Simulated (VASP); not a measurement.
# H18SO8 in VASP: single point with LDA

Aim: the single point of H18SO8 with LDA.

Program: VASP 6.6.1. These are calculated values, not measurements. Logs are shortened: lines on timing, memory, paths and dates and some standing lists are left out, and cuts for length are marked.

## (1) The cell of the first run

The cell holds a disordered packing, 27 atoms: a = 6.694 Å, b = 6.694 Å, c = 6.694 Å, α = 90.00°, β = 90.00°, γ = 90.00°.

## (2) Single point, LDA

File INCAR:

```
ALGO = Normal
EDIFF = 1E-6
ENCUT = 1000
GGA_COMPAT = F
ISIF = 2
ISMEAR = -1
LASPH = T
LCHARG = T
LELF = T
LREAL = Auto
LVHAR = T
LWAVE = F
NBANDS = 55
NELM = 120
PREC = Accurate
SIGMA = 0.05
```

File KPOINTS:

```
k-points
0
Gamma
  1 1 1
```

File POSCAR:

```
H18SO8
1.0
    6.6943300000      0.0000000000      0.0000000000
    0.0000000000      6.6943300000      0.0000000000
    0.0000000000      0.0000000000      6.6943300000
O H S
8 18 1
Direct
    0.2798086502      0.3543823976      0.7487228989
    0.6065944412      0.3137958412      0.0156702340
    0.5024298201      0.8438024080      0.1885688479
    0.8963413054      0.9175474829      0.3076358789
    0.1728993846      0.0339744497      1.0049968469
    0.9698755400      0.7345241207      0.8612321306
   -0.0524520315      0.4393802130      0.1360889814
    1.0501723625      0.6119999985      0.4941536895
    0.3775201895      0.2875630613      0.6620831673
    0.2075547316      0.4504799475      0.6606938182
    0.5010104919      0.3964606737     -0.0438551892
    0.6235632219      0.2024532307     -0.0813036933
    0.4540488208      0.8062581166      0.3215369206
    0.3941963394      0.9281226802      0.1306885282
    0.7572609406      0.9020465026      0.2549169487
    0.9791751450      0.9771211617      0.2013147945
    0.1981769457      0.1423614394      0.9061910979
    0.0995890604     -0.0798599331      0.9324525093
    0.9942166179      0.6701961712      0.7263447870
    0.9657602287      0.6254395947      0.9658138912
   -0.1936452866      0.3933027193      0.0973243119
    0.0335393249      0.3252193527      0.1042671021
    1.0005985512      0.7413979207      0.4281316843
    1.0043401418      0.5163112241      0.3887509849
    0.7556908002     -0.1391138231      0.7836464816
    0.4604948556     -0.1020439555      0.8225863163
    0.5987017068     -0.0353946961      0.6880549306
```

Potentials or basis: VASP PAW LDA potentials, release 64 (O_h, H_h, S).

Launch:

```sh
$ cat potpaw_LDA.64/O_h/POTCAR potpaw_LDA.64/H_h/POTCAR potpaw_LDA.64/S/POTCAR > POTCAR
$ mpirun -np 1 vasp_gam > vasp.out
```

OUTCAR:

```text
EDIFF = 1E-6
   ENCUT = 1000
   ISIF = 2
   ISMEAR = -1
   LASPH = T
   LREAL = Auto
   NELM = 120
   PREC = Accurate

 ion  position               nearest neighbor table
   1  0.280  0.354  0.749-   9 0.98  10 1.00
   2  0.607  0.314  0.016-  11 0.98  12 0.99
   3  0.502  0.844  0.189-  13 0.98  14 1.00
   4  0.896  0.918  0.308-  16 0.99  15 1.00
   5  0.173  0.034  0.005-  17 1.00  18 1.03
   6  0.970  0.735  0.861-  20 1.01  19 1.01
   7  0.948  0.439  0.136-  22 0.98  21 1.03
   8  0.050  0.612  0.494-  24 1.00  23 1.03
   9  0.378  0.288  0.662-   1 0.98
  10  0.208  0.450  0.661-   1 1.00
  11  0.501  0.396  0.956-   2 0.98
  12  0.624  0.202  0.919-   2 0.99
  13  0.454  0.806  0.322-   3 0.98
  14  0.394  0.928  0.131-   3 1.00
[... 10 lines left out ...]
  25  0.756  0.861  0.784-  27 1.41
  26  0.460  0.898  0.823-  27 1.37
  27  0.599  0.965  0.688-  26 1.37  25 1.41

  LATTYP: Found a simple cubic cell.
 ALAT       =     6.6943300000

  Lattice vectors:

 A1 = (   6.6943300000,   0.0000000000,   0.0000000000)
 A2 = (   0.0000000000,   6.6943300000,   0.0000000000)
 A3 = (   0.0000000000,   0.0000000000,   6.6943300000)

Analysis of symmetry for initial positions (statically):
=====================================================================
 Subroutine PRICEL returns:
 Original cell was already a primitive cell.

 Routine SETGRP: Setting up the symmetry group for a
 simple cubic supercell.

 Subroutine GETGRP returns: Found  1 space group operations
 (whereof  1 operations were pure point group operations)
 out of a pool of 48 trial point group operations.

The static configuration has the point symmetry C_1 .

Analysis of symmetry for dynamics (positions and initial velocities):
=====================================================================
 Subroutine PRICEL returns:
 Original cell was already a primitive cell.

 Routine SETGRP: Setting up the symmetry group for a
 simple cubic supercell.

 Subroutine GETGRP returns: Found  1 space group operations
 (whereof  1 operations were pure point group operations)
 out of a pool of 48 trial point group operations.

The dynamic configuration has the point symmetry C_1 .

 Subroutine INISYM returns: Found  1 space group operations
 (whereof  1 operations are pure point group operations),
 and found     1 'primitive' translations

----------------------------------------------------------------------------------------

                                     Primitive cell

  volume of cell :     300.0001

  direct lattice vectors                    reciprocal lattice vectors
     6.694330000  0.000000000  0.000000000     0.149380147  0.000000000  0.000000000
     0.000000000  6.694330000  0.000000000     0.000000000  0.149380147  0.000000000
     0.000000000  0.000000000  6.694330000     0.000000000  0.000000000  0.149380147

  length of vectors
     6.694330000  6.694330000  6.694330000     0.149380147  0.149380147  0.149380147

  position of ions in fractional coordinates (direct lattice)
     0.279808650  0.354382398  0.748722899
     0.606594441  0.313795841  0.015670234
     0.502429820  0.843802408  0.188568848
     0.896341305  0.917547483  0.307635879
     0.172899385  0.033974450  0.004996847
     0.969875540  0.734524121  0.861232131
[... 19 lines left out ...]
     0.460494856  0.897956044  0.822586316
     0.598701707  0.964605304  0.688054931

  ion indices of the primitive-cell ions
   primitive index   ion index
                 1           1
                 2           2
                 3           3
                 4           4
                 5           5
                 6           6
[... 19 lines left out ...]
                26          26
                27          27

----------------------------------------------------------------------------------------

 KPOINTS: k-points

Automatic generation of k-mesh.
 Grid dimensions read from file:
 generate k-points for:    1    1    1

 Generating k-lattice:

  Cartesian coordinates                     Fractional coordinates (reciprocal lattice)
     0.149380147  0.000000000  0.000000000     1.000000000  0.000000000  0.000000000
     0.000000000  0.149380147  0.000000000     0.000000000  1.000000000  0.000000000
     0.000000000  0.000000000  0.149380147     0.000000000  0.000000000  1.000000000

  Length of vectors
     0.149380147  0.149380147  0.149380147

  Shift w.r.t. Gamma in fractional coordinates (k-lattice)
     0.000000000  0.000000000  0.000000000

 Subroutine IBZKPT returns following result:
 ===========================================

 Found      1 irreducible k-points:

 Following reciprocal coordinates:
            Coordinates               Weight
  0.000000  0.000000  0.000000      1.000000
   k-points           NKPTS =      1   k-points in BZ     NKDIM =      1   number of bands    NBANDS=     55
   number of dos      NEDOS =    301   number of ions     NIONS =     27
   total plane-waves  NPLWV = 343000
   dimension x,y,z NGX =    70 NGY =   70 NGZ =   70
   dimension x,y,z NGXF=   140 NGYF=  140 NGZF=  140
   ions per type =               8  18   1
   NGX,Y,Z   is equivalent  to a cutoff of  17.38, 17.38, 17.38 a.u.
   NGXF,Y,Z  is equivalent  to a cutoff of  34.77, 34.77, 34.77 a.u.
 SYSTEM =  unknown system
   PREC   = accura    normal or accurate (medium, high low for compatibility)
   ISTART =      0    job   : 0-new  1-cont  2-samecut
   ICHARG =      2    charge: 1-file 2-atom 10-const
   ISPIN  =      1    spin polarized calculation?
   LNONCOLLINEAR =      F non collinear calculations
   LSORBIT =      F    spin-orbit coupling
   LASPH  =      T    aspherical Exc in radial PAW
   ENCUT  = 1000.0 eV  73.50 Ry    8.57 a.u.  17.26 17.26 17.26*2*pi/ulx,y,z
   NELM   =    120;   NELMIN=  2; NELMDL= -5     # of ELM steps
   EDIFF  = 0.1E-05   stopping-criterion for ELM
   LREAL  =      T    real-space projection
   EDIFFG = 0.1E-04   stopping-criterion for IOM
   NSW    =      0    number of steps for IOM
   IBRION =     -1    ionic relax: 0-MD 1-quasi-New 2-CG
   NFREE  =      0    steps in history (QN), initial steepest desc. (CG)
   ISIF   =      2    stress and relaxation
   ISYM   =      2    0-nonsym 1-usesym 2-fastsym
   POTIM  = 0.5000    time-step for ionic-motion
   TEBEG  =    0.0;   TEEND  =   0.0 temperature during run
   PSTRESS=    0.0 pullay stress
   NELECT =      72.0000    total number of electrons
   NUPDOWN=      -1.0000    fix difference up-down
   EMIN   =  10.00;   EMAX   =-10.00  energy-range for DOS
   EFERMI =   0.00;   METHOD = LEGACY
   ISMEAR =    -1;   SIGMA  =   0.05  broadening in eV -4-tet -1-fermi 0-gaus
   EFERMI_NEDOS =   21; number of points for ismear=-14 and -15
   IALGO  =     38    algorithm
   IMIX   =      4    mixing-type and parameters
     AMIX     =   0.40;   BMIX     =  1.00
     AMIX_MAG =   1.60;   BMIX_MAG =  1.00
  volume/ion in A,a.u.               =      11.11        74.98
  Fermi-wavevector in a.u.,A,eV,Ry     =   1.017369  1.922549 14.082573  1.035040
  Thomas-Fermi vector in A             =   2.150766
   LORBIT       =      0    0 simple, 1 ext, 2 COOP (PROOUT), +10 PAW based schemes
   GGA     = CA    functional components
   LHFCALC =     F    Hartree Fock is set to
   AEXX    =    0.0000 exact exchange contribution
   IVDW    =     0    specifies the selected vdW correction
   LEPSILON=     F    determine dielectric tensor
   LRPA    =     F    only Hartree local field effects (RPA)
 non-spin polarized calculation
  energy-cutoff  :     1000.00
  volume of cell :      300.00
 maximum number of plane-waves:     10780
 NGX is ok and might be reduce to    70
   NGX = 35   NGY = 35   NGZ = 35

 number of electron      72.0000003 magnetization

 Free energy of the ion-electron system (eV)
  ---------------------------------------------------
  ext. energy  EPLUGINS =         0.00000000
  ---------------------------------------------------
  free energy    TOTEN  =      -137.13916777 eV

  energy without entropy =     -137.13916777  energy(sigma->0) =     -137.13916777

 E-fermi :  -1.8109     XC(G=0):  -7.1073

 val. band max:       -3.0722818913   @ k =   0.0000   0.0000   0.0000
 cond. band min:       1.0322154465   @ k =   0.0000   0.0000   0.0000
 fundamental gap:      4.1044973378
 Fermi energy:        -1.8109402742

 k-point     1 :       0.0000    0.0000    0.0000
  band No.  band energies     occupation
      1     -22.2743      2.00000
      2     -21.9349      2.00000
      3     -21.7674      2.00000
      4     -21.4899      2.00000
      5     -21.3683      2.00000
      6     -21.1970      2.00000
[... 40 lines left out ...]
     47       6.2364      0.00000
     48       6.3884      0.00000
 [bands above 48 left out]

------------------------ aborting loop because EDIFF is reached ----------------------------------------

  FORCE on cell =-STRESS in cart. coord.  units (eV):
  Direction    XX          YY          ZZ          XY          YZ          ZX
  --------------------------------------------------------------------------------------
  -------------------------------------------------------------------------------------
  Total       -3.3342991     -3.1631139     -3.7229653      0.6744079      1.3398633     -1.4586530
  in kB      -17.8071239    -16.8928942    -19.8828310      3.6017358      7.1556603     -7.7900675
  external PRESSURE =     -18.1942830 kB  Pullay stress =       0.0000000 kB

 VOLUME and BASIS-vectors are now :
 -----------------------------------------------------------------------------
  energy-cutoff  :     1000.00
  volume of cell :      300.00
      direct lattice vectors                 reciprocal lattice vectors
     6.694330000  0.000000000  0.000000000     0.149380147  0.000000000  0.000000000
     0.000000000  6.694330000  0.000000000     0.000000000  0.149380147  0.000000000
     0.000000000  0.000000000  6.694330000     0.000000000  0.000000000  0.149380147

 POSITION                                       TOTAL-FORCE (eV/Angst)
 -----------------------------------------------------------------------------------
      1.87313      2.37235      5.01220         0.088748     -0.099407     -0.061439
      4.06074      2.10065      0.10490         0.019369     -0.033025      0.021159
      3.36343      5.64869      1.26234        -0.091331     -0.071549      0.246347
      6.00040      6.14237      2.05942        -0.014365     -0.004058      0.030854
      1.15745      0.22744      0.03345        -0.060782      0.000715     -0.061057
      6.49267      4.91715      5.76537        -0.028690      0.016706     -0.073655
[... 19 lines left out ...]
      3.08270      6.01121      5.50666         0.174231      0.038358     -0.146991
      4.00791      6.45739      4.60607         0.026762     -0.075226      0.254941
 -----------------------------------------------------------------------------------
    total drift:                                0.008004      0.008651     -0.003338

  FREE ENERGIE OF THE ION-ELECTRON SYSTEM (eV)
  ---------------------------------------------------
  free  energy   TOTEN  =      -137.1391677652 eV

  energy  without entropy=     -137.1391677652  energy(sigma->0) =     -137.13916777
```

It took 71 s on 1 thread of AMD EPYC 7R43 (Zen 3), shared host; peak memory 0.47 GiB.

What came out:

* Free energy: -137.1392 eV
* Pressure: -1.8 GPa
* Largest force: 0.272 eV/Å

Forces in eV/Å, atoms in the order of the input:
```
O    0.089 -0.099 -0.061
O    0.019 -0.033  0.021
O   -0.091 -0.072  0.246
O   -0.014 -0.004  0.031
O   -0.061  0.001 -0.061
O   -0.029  0.017 -0.074
O    0.011  0.071 -0.002
O   -0.021 -0.035 -0.039
H   -0.056  0.047  0.065
H   -0.024  0.009 -0.015
H   -0.057  0.027 -0.035
H   -0.007 -0.051 -0.038
H    0.066  0.039 -0.225
H   -0.012  0.010  0.023
H    0.008 -0.006  0.003
H    0.025  0.021  0.018
H    0.010  0.005 -0.002
H    0.068  0.052  0.055
H   -0.006  0.015  0.020
H   -0.018 -0.049  0.047
H   -0.025  0.005 -0.012
H    0.027 -0.042 -0.008
H    0.004  0.040  0.016
H    0.021 -0.004  0.011
H   -0.127  0.074 -0.092
H    0.174  0.038 -0.147
S    0.027 -0.075  0.255
```

Stress tensor (GPa, compression positive):
```
-1.78  0.36 -0.78
 0.36 -1.69  0.72
-0.78  0.72 -1.99
```

Levels at points of the mesh, in eV from the Fermi level:
| k point | band 34 | band 35 | band 36 | band 37 | band 38 | band 39 |
| --- | --- | --- | --- | --- | --- | --- |
| (0.00, 0.00, 0.00) | -2.02 | -1.92 | -1.26 | 2.84 | 4.82 | 5.54 |

Caveat: the k points lie up to 0.94 Å⁻¹ apart, too coarse for converged energies, forces and pressures.
